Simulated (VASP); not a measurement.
## SnO2: single point with LDA

The system is SnO2.

```
Sn O
1.0
    -1.90667    1.90667    5.09017
     1.90667   -1.90667    5.09017
     1.90667    1.90667   -5.09017
Sn O
2 4
Direct
  0.75000 0.25000 0.50000
  0.00000 0.00000 0.00000
  0.79700 0.79700 0.00000
  0.95300 0.45300 0.50000
  0.20300 0.20300 0.00000
  0.54700 0.04700 0.50000
```

This cell differs from its parent crystal: strain -0.040 along x and y, +0.000 along z.

```
Program                : VASP 6.6.1
Task                   : single point
Functional             : LDA
Potentials or basis    : VASP PAW LDA potentials, release 64 (Sn_d, O)
Cutoff                 : 520 eV
k mesh                 : 10 × 10 × 10
Occupations            : gaussian, width 0.05 eV
Spin                   : no spin polarisation
Dipole correction      : no
Further INCAR settings : ALGO = Normal; EDIFF = 1e-06; NBANDS = 35
```

```yaml
Pressure: 19.2 GPa
Largest_force: 0.049 eV/Å
Band_gap_on_the_k_mesh: 2.59 eV (least direct gap 3.03 eV)
```

Forces in eV/Å, atoms in the order of the input:
```
Sn   0.000  0.000  0.000
Sn   0.000  0.000  0.000
O    0.000  0.000  0.049
O    0.000  0.000 -0.049
O    0.000  0.000 -0.049
O    0.000  0.000  0.049
```

Stress tensor (GPa, compression positive):
```
22.16  0.00  0.00
 0.00 22.16  0.00
 0.00  0.00 13.30
```

Levels at points of the mesh, in eV from the valence-band top:
| k point | band 24 | band 25 | band 26 | band 27 | band 28 | band 29 |
| --- | --- | --- | --- | --- | --- | --- |
| (0.00, 0.00, 0.00) | -0.73 | -0.45 | -0.45 | 2.59 | 6.53 | 9.41 |
| (0.50, 0.00, 0.00) | -0.83 | -0.61 | -0.28 | 6.02 | 7.04 | 8.34 |
| (0.50, 0.50, 0.00) | -0.74 | -0.01 | -0.01 | 8.21 | 8.21 | 8.45 |
| (0.50, 0.50, 0.50) | -1.12 | -0.32 | -0.32 | 5.24 | 5.24 | 7.53 |

It took 9.4 min on 1 thread of Intel(R) Xeon(R) Platinum 8488C (Sapphire Rapids), with other jobs on the host, peak memory 0.39 GiB.

Caveat: the cell differs from its parent crystal (strain -0.040 along x and y, +0.000 along z); the stress differs along the axes, from 13 to 22 GPa; spin-orbit coupling is left out, which moves the levels of the heavy elements. A k mesh can miss the band edges.
